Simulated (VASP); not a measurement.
Wanted: the native input for a VASP 6.6.1 run.

- Task: single point
- Functional: r2SCAN
- Potentials or basis: VASP PAW PBE potentials, release 64 (Mo_sv, Ge_d)
- Cutoff: 550 eV
- k mesh: 14 × 14 × 14
- Occupations: fermi-dirac, width 0.05 eV
- Spin: no spin polarisation
- Dipole correction: no
- Further INCAR settings: ALGO = Normal; EDIFF = 1e-06; NBANDS = 21

GeMo (CsCl type):

```
Mo Ge
1.0
     2.75794    0.00000    0.00000
     0.00000    2.75794    0.00000
     0.00000    0.00000    2.75794
Mo Ge
1 1
Cartesian
  0.0000 0.0000 0.0000
  1.3790 1.3790 1.3790
```

These files were run (other wordings do the same):

POSCAR

```
GeMo
1.0
    2.7579439268      0.0000000000      0.0000000000
    0.0000000000      2.7579439268      0.0000000000
    0.0000000000      0.0000000000      2.7579439268
Mo Ge
1 1
Direct
    0.0000000000      0.0000000000      0.0000000000
    0.5000000000      0.5000000000      0.5000000000
```

INCAR.step1

```
PREC = Accurate
ENCUT = 550
ISMEAR = -1
SIGMA = 0.05
LREAL = False
LASPH = True
NELM = 120
NBANDS = 21
GGA = PE
ALGO = Normal
EDIFF = 1E-5
LWAVE = True
LCHARG = False
GGA_COMPAT = False
```

INCAR.step2

```
PREC = Accurate
ENCUT = 550
EDIFF = 1E-6
ISMEAR = -1
SIGMA = 0.05
LREAL = False
LASPH = True
NELM = 120
ALGO = Normal
ISIF = 2
LWAVE = False
LCHARG = False
METAGGA = R2SCAN
LMIXTAU = True
NBANDS = 21
ISTART = 1
GGA_COMPAT = False
```

KPOINTS

```
Automatic mesh
0
Gamma
  14 14 14
```

Potentials or basis: VASP PAW PBE potentials, release 64 (Mo_sv, Ge_d).

The run is started by

```sh
$ cat potpaw_PBE.64/Mo_sv/POTCAR potpaw_PBE.64/Ge_d/POTCAR > POTCAR
$ cp INCAR.step1 INCAR
$ mpirun -np 1 vasp_std > vasp.out
$ cp INCAR.step2 INCAR
$ mpirun -np 1 vasp_std > vasp.out
```

It gave:

```json
{
  "Pressure": "160.7 GPa",
  "Band gap on the k mesh": "zero (bands 14 and 15 overlap by 6.47 eV)"
}
```

Caveat: the cell stands under pressure; the PAW data sets were made with another functional, which shifts forces and pressure a little.

It took 4.1 min on 1 thread of Intel Xeon 8481C, on a shared host, peak memory 0.19 GiB.
